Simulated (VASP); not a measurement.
Set up this calculation in VASP 6.6.1, as the native input.

```yaml
Task: relaxation of cell and atoms
Functional: LDA
Potentials_or_basis: VASP PAW LDA potentials, release 64 (Mn_pv, V_sv)
Cutoff: 500 eV
k_mesh: 14 × 14 × 14
Occupations: fermi-dirac, width 0.15 eV
Spin: no spin polarisation
Dipole_correction: no
Further_INCAR_settings: ALGO = Normal; EDIFF = 1e-07; IBRION = 2; EDIFFG = -0.001; NSW = 80; ISIF = 3
```

The structure of MnV lies in POSCAR:

```
MnV
1.0
    2.8103346141      0.0000000000      0.0000000000
    0.0000000000      2.8103346141      0.0000000000
    0.0000000000      0.0000000000      2.8103346141
Mn V
1 1
Direct
    0.0000000000      0.0000000000      0.0000000000
    0.5000000000      0.5000000000      0.5000000000
```

These files were run (other wordings do the same):

INCAR

```
PREC = Accurate
ENCUT = 500
EDIFF = 1E-7
ISMEAR = -1
SIGMA = 0.15
LREAL = False
LASPH = True
NELM = 120
ALGO = Normal
ISIF = 3
LWAVE = False
LCHARG = False
IBRION = 2
NSW = 80
EDIFFG = -0.001
GGA_COMPAT = False
NELMIN = 4
```

KPOINTS

```
Automatic mesh
0
Gamma
  14 14 14
```

Potentials or basis: VASP PAW LDA potentials, release 64 (Mn_pv, V_sv).

Launch:

```bash
$ cat potpaw_LDA.64/Mn_pv/POTCAR potpaw_LDA.64/V_sv/POTCAR > POTCAR
$ mpirun -np 1 vasp_std > vasp.out
```

It gave:

- Relaxed volume: 11.13 Å³/atom
- Relaxed cell: a = 2.813 Å, b = 2.813 Å, c = 2.813 Å, α = 90.00°, β = 90.00°, γ = 90.00°
- Space group after relaxing (to 0.1 Å): Pm-3m (No. 221)
- Energy gained by relaxing: 0.1 meV/atom
- Ionic steps: 3
- Pressure after relaxing: 0.0 GPa
- Band gap on the k mesh: zero (bands 13 and 14 overlap by 1.42 eV)

Caveat: the run has no spin polarisation.

Run time: 62 s on 1 thread of Intel(R) Xeon(R) Processor (Emerald Rapids), on a shared host, peak memory 0.16 GiB.
